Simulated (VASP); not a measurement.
Runs of VASP 6.6.1 on CsSnI3. The structure is that of space group Pm-3m (No. 221), or close to it. The cells are those of the table. 

| task | level | cell | k mesh | cutoff (eV) | grid for exact exchange (PRECFOCK) | share of exact exchange | gap on the mesh (eV) | pressure (GPa) | relaxed volume (Å³/atom) |
| --- | --- | --- | --- | --- | --- | --- | --- | --- | --- |
| single point | PBE | a = 6.206, b = 6.206, c = 6.454 Å, 5 atoms | 4 × 4 × 4 | 520 | - | - | 0.30 | (b) | - |
| relaxation of cell and atoms | PBE | relaxed from a = 6.206 Å, 5 atoms | 5 × 5 × 5 | 600 | - | - | 1.78 | 0.0 | (c) |
| relaxation of cell and atoms | PBE+D4 | relaxed from a = 6.206 Å, 5 atoms | 5 × 5 × 5 | 600 | - | - | 1.73 | 0.0 | (a) |
| single point | PBEsol | a = 6.122 Å, 5 atoms | 5 × 5 × 5 | 520 | - | - | 1.69 | 0.0 | - |
| relaxation of cell and atoms | PBE+D3(BJ) | relaxed from a = 6.206 Å, 5 atoms | 5 × 5 × 5 | 600 | - | - | 1.73 | 0.0 | 46.92 |
| single point | PBE0 | a = 6.206 Å, 5 atoms | 4 × 4 × 4 | 520 | Fast | 0.25 | 1.23 | 0.4 | - |

Alike in all rows: potentials or basis VASP PAW PBE potentials, release 64 (Cs_sv, I, Sn_d); no spin polarisation; smearing fermi-dirac 0.05 eV.

Q: Fill in the values left out.

A: (a) 46.89; (b) 0.2; (c) 49.36.

Caveats: spin-orbit coupling is left out, which moves the levels of the heavy elements; an odd mesh through Γ misses points on the zone boundary, where band edges can lie (at least some runs); the PAW data sets were made with another functional, which shifts forces and pressure a little (at least some runs); semilocal functionals underestimate gaps, and a narrow one can read as zero (at least some runs).

A k mesh can miss the band edges, and the runs leave out spin-orbit coupling on Cs, I, Sn.

Wall times with 5 atoms in the input: PBEsol single point, 79 s on one MPI rank; PBE+D4 cell relaxation, 96 s on one MPI rank; PBE single point, 97 s on one MPI rank; PBE+D3(BJ) cell relaxation, 2.2 min on one MPI rank; PBE cell relaxation, 2.3 min on one MPI rank; PBE0 single point, 35 min on 4 MPI ranks. They ran on AMD EPYC 9R45 (Zen 5) or Intel Xeon Platinum 8259CL (Skylake/Cascade Lake). Launch command of the longest: `mpirun -np 4 vasp_std > vasp.out`. Each time covers all that its run computed. The hosts were shared with other jobs, which can slow a run.
